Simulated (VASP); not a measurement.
# Si4C (P6_3/mmc) in VASP: notebook

Si4C is run at these levels: PBE; tasks: single point.

Everything below comes from runs of VASP 6.6.1. Logs are shortened: lines on timing, memory, paths and dates and some standing lists are left out, and cuts for length are marked.

**1. The cell of the first run**

Symmetry: P6_3/mmc, No. 194, hexagonal system. The conventional cell has a = 2.931 Å, b = 2.931 Å, c = 16.926 Å, α = 90.00°, β = 90.00°, γ = 120.00°. Within 2.8 Å of Si (site symmetry 3m) lie 3 C at 2.09 Å and 4 Si at 2.44 to 2.67 Å. Si (site symmetry 3m) has 12 Si at 2.53 to 2.93 Å and 1 C at 3.29 Å within 3.3 Å. C (site symmetry -6m2) has 6 Si at 2.09 Å within 2.8 Å.

**2. Single point, PBE, collinear spin**

Contents of INCAR:

```
SYSTEM = Si4C
ALGO = Normal ; EDIFF = 1E-6
ENCUT = 600 ; GGA = PE
GGA_COMPAT = .FALSE. ; ISIF = 2
ISMEAR = 0 ; ISPIN = 2
LASPH = .TRUE. ; LCHARG = .FALSE.
LORBIT = 11 ; LREAL = .FALSE.
LWAVE = .FALSE. ; MAGMOM = 0 0 0 0 0 0 0 0 1 1
NBANDS = 35 ; NELM = 200
PREC = Accurate ; SIGMA = 0.1
```

Contents of KPOINTS:

```
k-points
0
G
  6 6 1
  0 0 0
```

Contents of POSCAR:

```
Si4C
1.0
    2.9307391716      0.0000000000      0.0000000000
   -1.4653695858      2.5380945745      0.0000000000
    0.0000000000      0.0000000000     16.9264944325
Si C
8 2
Direct
    0.3333333333      0.6666666667      0.8219789074
    0.3333333333      0.6666666667      0.0556677553
    0.3333333333      0.6666666667      0.4443322447
    0.3333333333      0.6666666667      0.6780210926
    0.6666666667      0.3333333333      0.9443322447
    0.6666666667      0.3333333333      0.1780210926
    0.6666666667      0.3333333333      0.3219789074
    0.6666666667      0.3333333333      0.5556677553
    0.3333333333      0.6666666667      0.2500000000
    0.6666666667      0.3333333333      0.7500000000
```

Potentials or basis: VASP PAW PBE potentials, release 64 (Si, C).

On the command line:

```bash
> cat potpaw_PBE.64/Si/POTCAR potpaw_PBE.64/C/POTCAR > POTCAR
> mpirun -np 1 vasp_std > vasp.out
```

OUTCAR:

```text
SYSTEM = Si4C
   EDIFF = 1E-6
   ENCUT = 600
   GGA = PE
   ISIF = 2
   ISMEAR = 0
   ISPIN = 2
   LASPH = .TRUE.
   LORBIT = 11
   LREAL = .FALSE.
   NELM = 200
   PREC = Accurate

 ion  position               nearest neighbor table
   1  0.333  0.667  0.822-  10 2.09  10 2.09  10 2.09   4 2.44   5 2.67   5 2.67   5 2.67
   2  0.333  0.667  0.056-   5 2.53   5 2.53   5 2.53   6 2.67   6 2.67   6 2.67
   3  0.333  0.667  0.444-   8 2.53   8 2.53   8 2.53   7 2.67   7 2.67   7 2.67
   4  0.333  0.667  0.678-  10 2.09  10 2.09  10 2.09   1 2.44   8 2.67   8 2.67   8 2.67
   5  0.667  0.333  0.944-   2 2.53   2 2.53   2 2.53   1 2.67   1 2.67   1 2.67
   6  0.667  0.333  0.178-   9 2.09   9 2.09   9 2.09   7 2.44   2 2.67   2 2.67   2 2.67
   7  0.667  0.333  0.322-   9 2.09   9 2.09   9 2.09   6 2.44   3 2.67   3 2.67   3 2.67
   8  0.667  0.333  0.556-   3 2.53   3 2.53   3 2.53   4 2.67   4 2.67   4 2.67
   9  0.333  0.667  0.250-   6 2.09   7 2.09   6 2.09   7 2.09   6 2.09   7 2.09
  10  0.667  0.333  0.750-   1 2.09   4 2.09   1 2.09   4 2.09   1 2.09   4 2.09

  LATTYP: Found a hexagonal cell.
 ALAT       =     2.9307391716
 C/A-ratio  =     5.7755035305

  Lattice vectors:

 A1 = (   2.9307391716,   0.0000000000,   0.0000000000)
 A2 = (  -1.4653695858,   2.5380945745,   0.0000000000)
 A3 = (   0.0000000000,   0.0000000000,  16.9264944325)

Analysis of symmetry for initial positions (statically):
=====================================================================
 Subroutine PRICEL returns:
 Original cell was already a primitive cell.

 Routine SETGRP: Setting up the symmetry group for a
 hexagonal supercell.

 Subroutine GETGRP returns: Found 24 space group operations
 (whereof 12 operations were pure point group operations)
 out of a pool of 24 trial point group operations.

The static configuration has the point symmetry D_3d.
 The point group associated with its full space group is D_6h.

Analysis of symmetry for dynamics (positions and initial velocities):
=====================================================================
 Subroutine PRICEL returns:
 Original cell was already a primitive cell.

 Routine SETGRP: Setting up the symmetry group for a
 hexagonal supercell.

 Subroutine GETGRP returns: Found 24 space group operations
 (whereof 12 operations were pure point group operations)
 out of a pool of 24 trial point group operations.

The dynamic configuration has the point symmetry D_3d.
 The point group associated with its full space group is D_6h.

Analysis of structural, dynamic, and magnetic symmetry:
=====================================================================
 Subroutine PRICEL returns:
 Original cell was already a primitive cell.

 Routine SETGRP: Setting up the symmetry group for a
 hexagonal supercell.

 Subroutine GETGRP returns: Found 24 space group operations
 (whereof 12 operations were pure point group operations)
 out of a pool of 24 trial point group operations.

The overall configuration has the point symmetry D_3d.
 The point group associated with its full space group is D_6h.

 Subroutine INISYM returns: Found 24 space group operations
 (whereof 12 operations are pure point group operations),
 and found     1 'primitive' translations

----------------------------------------------------------------------------------------

                                     Primitive cell

  volume of cell :     125.9076

  direct lattice vectors                    reciprocal lattice vectors
     2.930739172  0.000000000  0.000000000     0.341210849  0.196998175  0.000000000
    -1.465369586  2.538094575  0.000000000     0.000000000  0.393996351  0.000000000
     0.000000000  0.000000000 16.926494433     0.000000000  0.000000000  0.059078978

  length of vectors
     2.930739172  2.930739172 16.926494433     0.393996351  0.393996351  0.059078978

  position of ions in fractional coordinates (direct lattice)
     0.333333333  0.666666667  0.821978907
     0.333333333  0.666666667  0.055667755
     0.333333333  0.666666667  0.444332245
     0.333333333  0.666666667  0.678021093
     0.666666667  0.333333333  0.944332245
[... 62 lines left out ...]
 SYSTEM =  Si4C
   PREC   = accura    normal or accurate (medium, high low for compatibility)
   ISTART =      0    job   : 0-new  1-cont  2-samecut
   ICHARG =      2    charge: 1-file 2-atom 10-const
   ISPIN  =      2    spin polarized calculation?
   LNONCOLLINEAR =      F non collinear calculations
   LSORBIT =      F    spin-orbit coupling
   LASPH  =      T    aspherical Exc in radial PAW
   ENCUT  =  600.0 eV  44.10 Ry    6.64 a.u.   5.85  5.85 33.81*2*pi/ulx,y,z
   NELM   =    200;   NELMIN=  2; NELMDL= -5     # of ELM steps
   EDIFF  = 0.1E-05   stopping-criterion for ELM
   LREAL  =      F    real-space projection
   EDIFFG = 0.1E-04   stopping-criterion for IOM
   NSW    =      0    number of steps for IOM
   IBRION =     -1    ionic relax: 0-MD 1-quasi-New 2-CG
   NFREE  =      0    steps in history (QN), initial steepest desc. (CG)
   ISIF   =      2    stress and relaxation
   ISYM   =      2    0-nonsym 1-usesym 2-fastsym
   POTIM  = 0.5000    time-step for ionic-motion
   TEBEG  =    0.0;   TEEND  =   0.0 temperature during run
   PSTRESS=    0.0 pullay stress
   NELECT =      40.0000    total number of electrons
   NUPDOWN=      -1.0000    fix difference up-down
   EMIN   =  10.00;   EMAX   =-10.00  energy-range for DOS
   EFERMI =   0.00;   METHOD = LEGACY
   ISMEAR =     0;   SIGMA  =   0.10  broadening in eV -4-tet -1-fermi 0-gaus
   EFERMI_NEDOS =   21; number of points for ismear=-14 and -15
   IALGO  =     38    algorithm
   IMIX   =      4    mixing-type and parameters
     AMIX     =   0.40;   BMIX     =  1.00
     AMIX_MAG =   1.60;   BMIX_MAG =  1.00
  volume/ion in A,a.u.               =      12.59        84.97
  Fermi-wavevector in a.u.,A,eV,Ry     =   1.117063  2.110942 16.977741  1.247829
  Thomas-Fermi vector in A             =   2.253682
   LORBIT       =     11    0 simple, 1 ext, 2 COOP (PROOUT), +10 PAW based schemes
   GGA     = PE    functional components
   LHFCALC =     F    Hartree Fock is set to
   AEXX    =    0.0000 exact exchange contribution
   IVDW    =     0    specifies the selected vdW correction
   LEPSILON=     F    determine dielectric tensor
   LRPA    =     F    only Hartree local field effects (RPA)
 spin polarized calculation
 Gauss-broadening in eV      SIGMA  =   0.10
  energy-cutoff  :      600.00
  volume of cell :      125.91
 maximum number of plane-waves:      4224
 NGX is ok and might be reduce to    24

 number of electron      40.0000002 magnetization       0.0009177

 Free energy of the ion-electron system (eV)
  ---------------------------------------------------
  ext. energy  EPLUGINS =         0.00000000
  ---------------------------------------------------
  free energy    TOTEN  =       -55.44044739 eV

  energy without entropy =      -55.42584851  energy(sigma->0) =      -55.43314795

 E-fermi :  10.1618     XC(G=0): -11.3963

 val. band max:       10.0583823799   @ k =   0.1667   0.1667   0.0000
 cond. band min:      10.2412204567   @ k =   0.3333   0.1667   0.0000
 fundamental gap:      0.1828380768
 Fermi energy:        10.1618044863

 spin component 1

 k-point     1 :       0.0000    0.0000    0.0000
  band No.  band energies     occupation
      1      -6.5335      1.00000
      2      -6.5113      1.00000
      3      -3.6431      1.00000
      4      -3.1219      1.00000
      5      -2.3331      1.00000
      6      -0.6130      1.00000
[... 234 lines left out ...]
     31      14.4182      0.00000
     32      14.6597      0.00000
 Fermi energy:        10.1618044863

 spin component 2

 k-point     1 :       0.0000    0.0000    0.0000
  band No.  band energies     occupation
      1      -6.5336      1.00000
      2      -6.5113      1.00000
      3      -3.6430      1.00000
      4      -3.1217      1.00000
      5      -2.3330      1.00000
      6      -0.6129      1.00000
[... 234 lines left out ...]
     31      14.4183      0.00000
     32      14.6597      0.00000
 [bands above 32 left out]

------------------------ aborting loop because EDIFF is reached ----------------------------------------

  FORCE on cell =-STRESS in cart. coord.  units (eV):
  Direction    XX          YY          ZZ          XY          YZ          ZX
  --------------------------------------------------------------------------------------
  -------------------------------------------------------------------------------------
  Total        0.0454874      0.0454874      0.0072257      0.0000000     -0.0000000      0.0000000
  in kB        0.5788283      0.5788283      0.0919473      0.0000000     -0.0000000      0.0000000
  external PRESSURE =       0.4165347 kB  Pullay stress =       0.0000000 kB

 VOLUME and BASIS-vectors are now :
 -----------------------------------------------------------------------------
  energy-cutoff  :      600.00
  volume of cell :      125.91
      direct lattice vectors                 reciprocal lattice vectors
     2.930739172  0.000000000  0.000000000     0.341210849  0.196998175  0.000000000
    -1.465369586  2.538094575  0.000000000     0.000000000  0.393996351  0.000000000
     0.000000000  0.000000000 16.926494433     0.000000000  0.000000000  0.059078978

 POSITION                                       TOTAL-FORCE (eV/Angst)
 -----------------------------------------------------------------------------------
     -0.00000      1.69206     13.91322        -0.000000     -0.000000     -0.027584
     -0.00000      1.69206      0.94226         0.000000     -0.000000     -0.016430
     -0.00000      1.69206      7.52099         0.000000     -0.000000      0.016430
     -0.00000      1.69206     11.47652         0.000000     -0.000000      0.027584
      1.46537      0.84603     15.98423        -0.000000      0.000000      0.016430
      1.46537      0.84603      3.01327         0.000000      0.000000      0.027584
      1.46537      0.84603      5.44997         0.000000      0.000000     -0.027584
      1.46537      0.84603      9.40551        -0.000000      0.000000     -0.016430
     -0.00000      1.69206      4.23162         0.000000     -0.000000     -0.000000
      1.46537      0.84603     12.69487        -0.000000      0.000000     -0.000000
 -----------------------------------------------------------------------------------
    total drift:                               -0.000000      0.000000     -0.000000

  FREE ENERGIE OF THE ION-ELECTRON SYSTEM (eV)
  ---------------------------------------------------
  free  energy   TOTEN  =       -55.4404473929 eV

  energy  without entropy=      -55.4258485134  energy(sigma->0) =      -55.43314795

 total charge

# of ion       s       p       d       tot
------------------------------------------
    1        0.781   0.757   0.000   1.538
    2        0.840   0.732   0.000   1.572
    3        0.840   0.732   0.000   1.572
    4        0.781   0.757   0.000   1.538
    5        0.840   0.732   0.000   1.572
    6        0.781   0.757   0.000   1.538
    7        0.781   0.757   0.000   1.538
    8        0.840   0.732   0.000   1.572
    9        0.861   1.526   0.000   2.387
   10        0.861   1.526   0.000   2.387
--------------------------------------------------
tot          8.206   9.007   0.000  17.213

 magnetization (x)

# of ion       s       p       d       tot
------------------------------------------
    1       -0.000   0.000   0.000   0.000
    2        0.000   0.000   0.000   0.000
    3        0.000   0.000   0.000   0.000
    4       -0.000   0.000   0.000   0.000
    5        0.000   0.000   0.000   0.000
    6       -0.000   0.000   0.000   0.000
    7       -0.000   0.000   0.000   0.000
    8        0.000   0.000   0.000   0.000
    9       -0.000  -0.000   0.000  -0.000
   10       -0.000  -0.000   0.000  -0.000
--------------------------------------------------
tot         -0.000   0.000   0.000   0.000
```

Run time: 94 s. Hardware: 1 thread of Intel Xeon (Emerald Rapids), shared host; peak memory 0.33 GiB.

Results:

```yaml
Free_energy: -55.4404 eV
Pressure: 0.0 GPa
Largest_force: 0.028 eV/Å
Band_gap_on_the_k_mesh: zero (filled and empty bands overlap)
Net_moment: 0.00 μB per cell
Valence_electrons_inside_the_program's_atomic_spheres: Si 1.54, 1.57 (each value once); C 2.39
```

Forces in eV/Å, atoms in the order of the input:
```
Si   0.000  0.000 -0.028
Si   0.000  0.000 -0.016
Si   0.000  0.000  0.016
Si   0.000  0.000  0.028
Si   0.000  0.000  0.016
Si   0.000  0.000  0.028
Si   0.000  0.000 -0.028
Si   0.000  0.000 -0.016
C    0.000  0.000  0.000
C    0.000  0.000  0.000
```

Caveat: the k points lie up to 0.41 Å⁻¹ apart, too coarse for converged energies and pressures of a metal.

**3. Single point, PBE, collinear spin**

This run uses another cell than the first one, of 14.72 Å³/atom.

Contents of INCAR:

```
ALGO     = Normal         # electronic algorithm
EDIFF    = 1E-6           # SCF threshold, eV
ENCUT    = 600            # plane-wave cutoff, eV
GGA      = PE             # functional
GGA_COMPAT= F            
ISIF     = 2              # what is computed and relaxed
ISMEAR   = 0              # smearing method
ISPIN    = 2              # spin polarisation
LASPH    = T              # aspherical terms in the spheres
LCHARG   = F              # write CHGCAR
LORBIT   = 11             # projections on sites
LREAL    = F              # projectors in reciprocal space
LWAVE    = F              # write WAVECAR
MAGMOM   = 0 0 0 0 0 0 0 0 1 1 # initial moments
NBANDS   = 35             # bands
NELM     = 200            # most SCF steps
PREC     = Accurate       # precision mode
SIGMA    = 0.1            # smearing width, eV
```

Contents of KPOINTS:

```
k-points
0
Gamma
  6 6 1
```

Contents of POSCAR:

```
Si4C
1.0
    2.7895866000      0.0000000000      0.0000000000
   -1.3947933000      2.4158528600      0.0000000000
    0.0000000000      0.0000000000     21.8417344600
Si C
8 2
Direct
    0.3333333300      0.6666666700      0.8500000000
    0.3333333300      0.6666666700      0.0500000000
    0.3333333300      0.6666666700      0.4500000000
    0.3333333300      0.6666666700      0.6500000000
    0.6666666700      0.3333333300      0.9500000000
    0.6666666700      0.3333333300      0.1500000000
    0.6666666700      0.3333333300      0.3500000000
    0.6666666700      0.3333333300      0.5500000000
    0.3333333300      0.6666666700      0.2500000000
    0.6666666700      0.3333333300      0.7500000000
```

Potentials or basis: VASP PAW PBE potentials, release 64 (Si, C).

On the command line:

```bash
> cat potpaw_PBE.64/Si/POTCAR potpaw_PBE.64/C/POTCAR > POTCAR
> mpirun -np 1 vasp_std > vasp.out
```

It took 2.4 min on 1 thread of Intel Xeon (Emerald Rapids), shared host; peak memory 0.4 GiB.

The run converged. Its results:

| Quantity | Value |
| --- | --- |
| Free energy | -47.4766 eV |
| Pressure | -10.2 GPa |
| Largest force | 1.515 eV/Å |
| Band gap on the k mesh | zero (filled and empty bands overlap) |
| Net moment | 0.00 μB per cell |
| Valence electrons inside the program's atomic spheres | Si 1.49, 1.54 (each value once); C 2.00 |

Forces on the atoms (eV/Å):
```
Si   0.000  0.000 -1.515
Si   0.000  0.000 -0.326
Si   0.000  0.000  0.326
Si   0.000  0.000  1.515
Si   0.000  0.000  0.326
Si   0.000  0.000  1.515
Si   0.000  0.000 -1.515
Si   0.000  0.000 -0.326
C    0.000  0.000  0.000
C    0.000  0.000  0.000
```

Stress tensor (GPa, compression positive):
```
 -5.71   0.00   0.00
  0.00  -5.71   0.00
  0.00   0.00 -19.10
```

Levels at points of the mesh, in eV from the Fermi level:
Spin up:
| k point | band 17 | band 18 | band 19 | band 20 | band 21 | band 22 | band 23 | band 24 |
| --- | --- | --- | --- | --- | --- | --- | --- | --- |
| (0.00, 0.00, 0.00) | 3.11 | 3.11 | 3.11 | 3.11 | 4.37 | 6.32 | 7.72 | 7.72 |
| (0.50, 0.00, 0.00) | -2.86 | -2.45 | -1.16 | -1.15 | -0.97 | 0.54 | 1.48 | 1.58 |
Spin down:
```
           k point  band 18  band 19  band 20  band 21  band 22  band 23
(0.00, 0.00, 0.00)     3.11     3.11     3.11     4.37     6.32     7.72
(0.50, 0.00, 0.00)    -2.45    -1.16    -1.15    -0.97     0.54     1.48
```

Caveat: the k points lie up to 0.43 Å⁻¹ apart, too coarse for converged energies and pressures of a metal; forces of over 1 eV/Å act on the atoms, so gaps and moduli don't describe the material at rest.

The gap in the log of VASP goes by the Fermi energy; the results here count the filled bands.